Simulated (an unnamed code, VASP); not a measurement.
## One calculation of Co, two programs

Contents of INCAR:

```
PREC = Accurate
ENCUT = 600
EDIFF = 1E-6
ISMEAR = -1
SIGMA = 0.1
LREAL = F
LASPH = T
NELM = 120
ALGO = Normal
ISIF = 2
LWAVE = F
LCHARG = T
GGA = CA
LELF = T
LVHAR = T
NBANDS = 24
GGA_COMPAT = F
```

Contents of KPOINTS:

```
Automatic mesh
0
Gamma
  13 13 13
```

File POSCAR:

```
Co
1.0
    0.0000000000      2.2969432808      2.2969432808
    2.2969432808      0.0000000000      2.2969432808
    2.2969432808      2.2969432808      0.0000000000
Co
2
Direct
    0.1250000000      0.1250000000      0.1250000000
    0.8750000000      0.8750000000      0.8750000000
```

Input for the unnamed code:

```yaml
crystal:
  lattice:
    - [0.0, 2.2969432808, 2.2969432808]
    - [2.2969432808, 0.0, 2.2969432808]
    - [2.2969432808, 2.2969432808, 0.0]
  atoms:
    - { symbol: Co, position: [0.125, 0.125, 0.125] }
    - { symbol: Co, position: [0.875, 0.875, 0.875] }
hamiltonian:
  xc: lda
  pseudopotentials:
    kind: paw
    paw:
      Co: "pseudopotentials/Co.paw"
basis:
  ecutwfc: 420
  fft_grid_basis: typed
kpoints:
  mp_grid: { grid: [13, 13, 13], shift: [0, 0, 0] }
magnetization:
  spin_polarized: false
scf:
  occupations: { method: fermi_dirac, width: 0.1 }
  lower_state_search: "off"
output:
  stress: true
```

Alike in both runs: task single point; functional LDA; k mesh 13 × 13 × 13; occupations fermi-dirac, width 0.1 eV; no spin polarisation.

|  | VASP | unnamed code |
| --- | --- | --- |
| version | VASP 6.6.1 | unnamed code |
| potentials or method | VASP PAW LDA potentials, release 64 (Co_sv), cutoff 600 eV | plane waves (420 eV) with PAW, scalar-relativistic |
| valence electrons in the cell | 34 | 34 |

```csv
,VASP,unnamed code,unnamed code less VASP
pressure (GPa),24.9,28.3,+3.40
```

LDA's correlation is that of Perdew and Zunger in VASP and of Perdew and Wang (1992) in the unnamed code.

Time and hardware:

- unnamed code: 1.1 s of wall time on 2 threads of an Arm Neoverse V2, started by `dft run input.yaml --threads 2 --pin off --max-ram 5120MiB --backend cpu --events-out ev --progress --plain --runs-dir out`.

Each run was timed once on a host shared with other jobs, which can slow it. A time includes anything else that the run computed. The unnamed code was a development build. These times show the scale of the cost.
